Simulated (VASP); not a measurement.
Set up this calculation in VASP 6.6.1, as the native input.

* Task: relaxation of the atoms
* Functional: PBEsol
* Potentials or basis: VASP PAW PBE potentials, release 64 (Zn, S)
* Cutoff: 520 eV
* k mesh: 7 × 5 × 1
* Occupations: gaussian, width 0.05 eV
* Spin: no spin polarisation
* Dipole correction: yes
* Further INCAR settings: ALGO = Normal; EDIFF = 1e-06; IBRION = 2; EDIFFG = -0.02; NSW = 80

The structure of ZnS lies in POSCAR:

```
ZnS
1.0
    3.7876303078      0.0000000000      0.0000000000
    0.0000000000      5.3565181506      0.0000000000
    0.0000000000      0.0000000000     24.4690757696
Zn S
6 6
Direct
    0.5000000000      0.5000000000      0.3065093292
    0.0000000000      0.0000000000      0.3839055975
    0.5000000000      0.5000000000      0.4613018658
    0.0000000000      0.0000000000      0.5386981342
    0.5000000000      0.5000000000      0.6160944025
    0.0000000000      0.0000000000      0.6934906708
    0.0000000000      0.2500000000      0.3065093292
    0.5000000000      0.7500000000      0.3839055975
    0.0000000000      0.2500000000      0.4613018658
    0.5000000000      0.7500000000      0.5386981342
    0.0000000000      0.2500000000      0.6160944025
    0.5000000000      0.7500000000      0.6934906708
```

These files were run (other wordings do the same):

INCAR

```
PREC = Accurate
ENCUT = 520
EDIFF = 1E-6
ISMEAR = 0
SIGMA = 0.05
LREAL = False
LASPH = True
NELM = 60
ALGO = Normal
ISIF = 2
LWAVE = False
LCHARG = False
LDIPOL = True
IDIPOL = 3
DIPOL = 0.5 0.5 0.500
GGA = PS
IBRION = 2
NSW = 80
EDIFFG = -0.02
KPAR = 4
```

KPOINTS

```
regular mesh
0
Gamma
  7 5 1
```

Potentials or basis: VASP PAW PBE potentials, release 64 (Zn, S).

Run with:

```bash
$ cat potpaw_PBE.64/Zn/POTCAR potpaw_PBE.64/S/POTCAR > POTCAR
$ mpirun -np 4 vasp_std > vasp.out
```

It gave:

```json
{
  "Energy gained by relaxing": "83.7 meV/atom",
  "Ionic steps": "17",
  "Largest force after relaxing": "0.016 eV/Å",
  "Band gap on the k mesh": "2.35 eV"
}
```

Caveat: the PAW data sets were made with another functional, which shifts forces and pressure a little.

It took 30 min on 4 MPI ranks on Intel(R) Xeon(R) Platinum 8488C (Sapphire Rapids), on a shared host, peak memory 0.7 GiB a rank.
